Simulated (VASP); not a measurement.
Wanted: the native input for a VASP 6.6.1 run.

- Task: single point
- Functional: PBE
- Potentials or basis: VASP PAW PBE potentials, release 64 (Cr_pv, Ge_d, Mo_sv)
- Cutoff: 520 eV
- k mesh: 6 × 6 × 4
- Occupations: gaussian, width 0.2 eV
- Spin: no spin polarisation
- Dipole correction: no
- Further INCAR settings: ALGO = Normal; EDIFF = 1e-06; NBANDS = 95

The structure of CrGe8Mo3 lies in POSCAR:

```
CrGe8Mo3
1.0
    4.6888768000      0.0000000000      0.0000000000
    0.0000000000      4.6888768000      0.0000000000
    0.0000000000      0.0000000000      8.2342487000
Cr Ge Mo
1 8 3
Direct
    0.0000000000      0.0000000000      0.0000000000
    0.0000000000      0.0000000000      0.6647400000
    0.0000000000      0.5000000000      0.1592320000
    0.5000000000      0.0000000000      0.1592320000
    0.5000000000      0.5000000000      0.6626260000
    0.0000000000      0.0000000000      0.3352600000
    0.0000000000      0.5000000000      0.8407680000
    0.5000000000      0.0000000000      0.8407680000
    0.5000000000      0.5000000000      0.3373740000
    0.0000000000      0.5000000000      0.5000000000
    0.5000000000      0.0000000000      0.5000000000
    0.5000000000      0.5000000000      0.0000000000
```

One way to write it, as run:

INCAR

```
PREC = Accurate ; ENCUT = 520
EDIFF = 1E-6 ; ISMEAR = 0
SIGMA = 0.2 ; LREAL = False
LASPH = True ; NELM = 80
ALGO = Normal ; ISIF = 2
LWAVE = False ; LCHARG = False
GGA = PE ; NBANDS = 95
```

KPOINTS

```
Automatic mesh
0
Gamma
  6 6 4
```

Potentials or basis: VASP PAW PBE potentials, release 64 (Cr_pv, Ge_d, Mo_sv).

Command:

```console
$ cat potpaw_PBE.64/Cr_pv/POTCAR potpaw_PBE.64/Ge_d/POTCAR potpaw_PBE.64/Mo_sv/POTCAR > POTCAR
$ mpirun -np 1 vasp_std > vasp.out
```

Results of the run:

```
Pressure               : 0.4 GPa
Largest force          : 0.012 eV/Å
Band gap on the k mesh : zero (bands 83 and 84 overlap by 0.66 eV)
```

Caveat: the run has no spin polarisation.

Wall time 19 min on 1 thread of AMD EPYC 7R43 64-Core Processor (Zen 3), with other jobs on the host, peak memory 0.48 GiB.
